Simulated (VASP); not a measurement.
# ReF3 (Pm-3m) in VASP: further runs, part 2 of 2

VASP 6.6.1. The steps go on from the part before.

### 3 Single point, PBEsol, collinear spin (15.93 Å³/atom)

This run uses another cell than the first one, of 15.93 Å³/atom.

INCAR reads:

```
  PREC = Accurate
  ENCUT = 520
  EDIFF = 1E-7
  ISMEAR = 0
  SIGMA = 0.05
  LREAL = False
  LASPH = True
  NELM = 150
  ALGO = Normal
  ISIF = 2
  LWAVE = False
  LCHARG = True
  ISPIN = 2
  MAGMOM = 1.07 0 0 0
  LORBIT = 11
  LMAXMIX = 4
  GGA = PS
  LELF = True
  LVHAR = True
  NBANDS = 26
```

KPOINTS reads:

```
Automatic mesh
0
Gamma
  8 8 8
```

POSCAR reads:

```
ReF3
1.0
    3.9939853156      0.0000000000      0.0000000000
    0.0000000000      3.9939853156      0.0000000000
    0.0000000000      0.0000000000      3.9939853156
Re F
1 3
Direct
    0.0000000000      0.0000000000      0.0000000000
    0.5000000000      0.0000000000      0.0000000000
    0.0000000000      0.0000000000      0.5000000000
    0.0000000000      0.5000000000      0.0000000000
```

Potentials or basis: VASP PAW PBE potentials, release 64 (Re, F).

Run with:

```
> cat potpaw_PBE.64/Re/POTCAR potpaw_PBE.64/F/POTCAR > POTCAR
> mpirun -np 1 vasp_std > vasp.out
```

OUTCAR:

```text
PREC = Accurate
   ENCUT = 520
   EDIFF = 1E-7
   ISMEAR = 0
   LREAL = False
   LASPH = True
   NELM = 150
   ISIF = 2
   ISPIN = 2
   LORBIT = 11
   GGA = PS

 ion  position               nearest neighbor table
   1  0.000  0.000  0.000-   2 2.00   3 2.00   4 2.00   3 2.00   4 2.00   2 2.00
   2  0.500  0.000  0.000-   1 2.00   1 2.00
   3  0.000  0.000  0.500-   1 2.00   1 2.00
   4  0.000  0.500  0.000-   1 2.00   1 2.00

  LATTYP: Found a simple cubic cell.
 ALAT       =     3.9939853156

  Lattice vectors:

 A1 = (   3.9939853156,   0.0000000000,   0.0000000000)
 A2 = (   0.0000000000,   3.9939853156,   0.0000000000)
 A3 = (   0.0000000000,   0.0000000000,   3.9939853156)

Analysis of symmetry for initial positions (statically):
=====================================================================
 Subroutine PRICEL returns:
[... 1596 lines left out ...]

------------------------ aborting loop because EDIFF is reached ----------------------------------------

  FORCE on cell =-STRESS in cart. coord.  units (eV):
  Direction    XX          YY          ZZ          XY          YZ          ZX
  --------------------------------------------------------------------------------------
  -------------------------------------------------------------------------------------
  Total        0.9239432      0.9239432      0.9239432     -0.0000000      0.0000000     -0.0000000
  in kB       23.2346680     23.2346680     23.2346680     -0.0000000      0.0000000     -0.0000000
  external PRESSURE =      23.2346680 kB  Pullay stress =       0.0000000 kB

 VOLUME and BASIS-vectors are now :
 -----------------------------------------------------------------------------
  energy-cutoff  :      520.00
  volume of cell :       63.71
      direct lattice vectors                 reciprocal lattice vectors
     3.993985316  0.000000000  0.000000000     0.250376484  0.000000000  0.000000000
     0.000000000  3.993985316  0.000000000     0.000000000  0.250376484  0.000000000
     0.000000000  0.000000000  3.993985316     0.000000000  0.000000000  0.250376484

 POSITION                                       TOTAL-FORCE (eV/Angst)
 -----------------------------------------------------------------------------------
      0.00000      0.00000      0.00000         0.000000      0.000000      0.000000
      1.99699      0.00000      0.00000         0.000000      0.000000      0.000000
      0.00000      0.00000      1.99699         0.000000      0.000000      0.000000
      0.00000      1.99699      0.00000         0.000000      0.000000      0.000000
 -----------------------------------------------------------------------------------
    total drift:                                0.000000      0.000000      0.000000

  FREE ENERGIE OF THE ION-ELECTRON SYSTEM (eV)
  ---------------------------------------------------
  free  energy   TOTEN  =       -24.4815160537 eV

  energy  without entropy=      -24.4755432625  energy(sigma->0) =      -24.47852966

 total charge

# of ion       s       p       d       tot
------------------------------------------
    1        0.376   0.509   4.818   5.703
    2        1.725   4.366   0.000   6.091
    3        1.725   4.366   0.000   6.091
    4        1.725   4.366   0.000   6.091
--------------------------------------------------
tot          5.551  13.607   4.818  23.976

 magnetization (x)

# of ion       s       p       d       tot
------------------------------------------
    1        0.005   0.004   0.970   0.979
    2       -0.000   0.051   0.000   0.051
    3       -0.000   0.051   0.000   0.051
    4       -0.000   0.051   0.000   0.051
--------------------------------------------------
tot          0.005   0.158   0.970   1.133
```

It took 63 s on 1 thread of Intel Xeon 6975P-C (Granite Rapids), shared host; peak memory 0.23 GiB.

Results:

```yaml
Free_energy: -24.4815 eV
Pressure: 2.3 GPa
Net_moment: 1.17 μB per cell
Site_moments: Re +0.98; F +0.05 μB
Valence_electrons_inside_the_program's_atomic_spheres: Re 5.70; F 6.09
```

Levels at points of the mesh, in eV from the Fermi level:
Spin up:
```tsv
k point	band 11	band 12	band 13	band 14	band 15	band 16	band 17	band 18	band 19	band 20
(0.00, 0.00, 0.00)	-6.82	-6.82	-2.13	-2.13	-2.13	0.44	0.44	1.26	8.14	10.70
(0.50, 0.00, 0.00)	-6.86	-6.86	-2.09	-0.64	-0.64	0.47	1.81	4.69	5.54	10.59
(0.50, 0.50, 0.00)	-7.19	-6.23	-0.61	-0.61	0.39	1.20	4.96	6.77	6.91	6.91
(0.50, 0.50, 0.50)	-6.22	-6.22	0.41	0.41	0.41	4.97	4.97	6.32	8.58	8.58
```
Spin down:
```tsv
k point	band 9	band 10	band 11	band 12	band 13	band 14	band 15	band 16	band 17	band 18
(0.00, 0.00, 0.00)	-6.79	-6.68	-6.68	-6.68	-1.36	-1.36	-1.36	0.89	0.89	1.47
(0.50, 0.00, 0.00)	-7.36	-6.80	-6.73	-6.73	-1.31	0.07	0.07	0.93	2.22	4.77
(0.50, 0.50, 0.00)	-7.52	-7.06	-7.06	-6.09	0.11	0.11	1.10	1.65	5.32	6.85
(0.50, 0.50, 0.50)	-8.74	-6.08	-6.08	-6.08	1.14	1.14	1.14	5.34	5.34	6.38
```

Caveat: the PAW data sets were made with another functional, which shifts forces and pressure a little; spin-orbit coupling is left out, which moves the levels of the heavy elements.

### 4 Single point, PBEsol, collinear spin (16.31 Å³/atom)

This run uses another cell than the first one, of 16.31 Å³/atom.

INCAR reads:

```
SYSTEM = ReF3
PREC = Accurate
ENCUT = 520
EDIFF = 1E-6
ISMEAR = 0
SIGMA = 0.05
LREAL = .FALSE.
LASPH = .TRUE.
NELM = 150
ALGO = Normal
ISIF = 2
LWAVE = .FALSE.
LCHARG = .FALSE.
ISPIN = 2
MAGMOM = 1.03 0 0 0
LORBIT = 11
LMAXMIX = 4
GGA = PS
NBANDS = 26
```

KPOINTS reads:

```
regular mesh
0
G
  8 8 8
  0 0 0
```

POSCAR reads:

```
ReF3
1.0
    4.0258827995      0.0000000000      0.0000000000
    0.0000000000      4.0258827995      0.0000000000
    0.0000000000      0.0000000000      4.0258827995
Re F
1 3
Direct
    0.0000000000      0.0000000000      0.0000000000
    0.5000000000      0.0000000000      0.0000000000
    0.0000000000      0.0000000000      0.5000000000
    0.0000000000      0.5000000000      0.0000000000
```

Run with:

```
> cat potpaw_PBE.64/Re/POTCAR potpaw_PBE.64/F/POTCAR > POTCAR
> mpirun -np 1 vasp_std > vasp.out
```

Wall time 55 s (1 thread of Intel Xeon 6975P-C (Granite Rapids), shared host); peak memory 0.23 GiB.

The run converged. Its results:

```
Free energy                                           : -24.5133 eV
Pressure                                              : 0.8 GPa
Net moment                                            : 1.95 μB per cell
Site moments                                          : Re +1.63; F +0.09 μB
Valence electrons inside the program's atomic spheres : Re 5.62; F 6.09
```

Levels at points of the mesh, in eV from the Fermi level:
Spin up:
| k point | band 11 | band 12 | band 13 | band 14 | band 15 | band 16 | band 17 | band 18 | band 19 | band 20 |
| --- | --- | --- | --- | --- | --- | --- | --- | --- | --- | --- |
| (0.00, 0.00, 0.00) | -6.77 | -6.77 | -2.44 | -2.44 | -2.44 | 0.08 | 0.08 | 1.09 | 7.78 | 10.61 |
| (0.50, 0.00, 0.00) | -6.81 | -6.81 | -2.41 | -0.99 | -0.99 | 0.11 | 1.43 | 4.62 | 5.25 | 10.29 |
| (0.50, 0.50, 0.00) | -7.13 | -6.20 | -0.96 | -0.96 | -0.01 | 0.81 | 4.52 | 6.70 | 6.75 | 6.75 |
| (0.50, 0.50, 0.50) | -6.20 | -6.20 | 0.02 | 0.02 | 0.02 | 4.53 | 4.53 | 6.31 | 8.32 | 8.32 |
Spin down:
```tsv
k point	band 10	band 11	band 12	band 13	band 14	band 15	band 16	band 17
(0.00, 0.00, 0.00)	-6.55	-6.55	-6.55	-1.15	-1.15	-1.15	0.84	0.84
(0.50, 0.00, 0.00)	-6.66	-6.60	-6.60	-1.11	0.21	0.21	0.87	2.13
(0.50, 0.50, 0.00)	-6.91	-6.91	-5.97	0.24	0.24	1.19	1.56	5.13
(0.50, 0.50, 0.50)	-5.97	-5.97	-5.97	1.23	1.23	1.23	5.14	5.14
```

Caveat: the PAW data sets were made with another functional, which shifts forces and pressure a little; spin-orbit coupling is left out, which moves the levels of the heavy elements.

### 5 Overview

| cell | gap on the mesh (eV) | pressure (GPa) | moment (μB) |
| --- | --- | --- | --- |
| a = 3.967 Å, 4 atoms | none | 5.4 | 1.16 |
| a = 3.994 Å, 4 atoms | none | 2.3 | 1.17 |
| a = 4.026 Å, 4 atoms | none | 0.8 | 1.95 |

Alike in all rows: task single point; level PBEsol; potentials or basis VASP PAW PBE potentials, release 64 (Re, F); spin collinear; k mesh 8 × 8 × 8; cutoff (eV) 520; smearing gaussian 0.05 eV.

Caveats: the PAW data sets were made with another functional, which shifts forces and pressure a little; spin-orbit coupling is left out, which moves the levels of the heavy elements; the cell stands under pressure (at least some runs).

Total energies depend on the potentials used, so only differences within one code and one set of settings carry meaning.
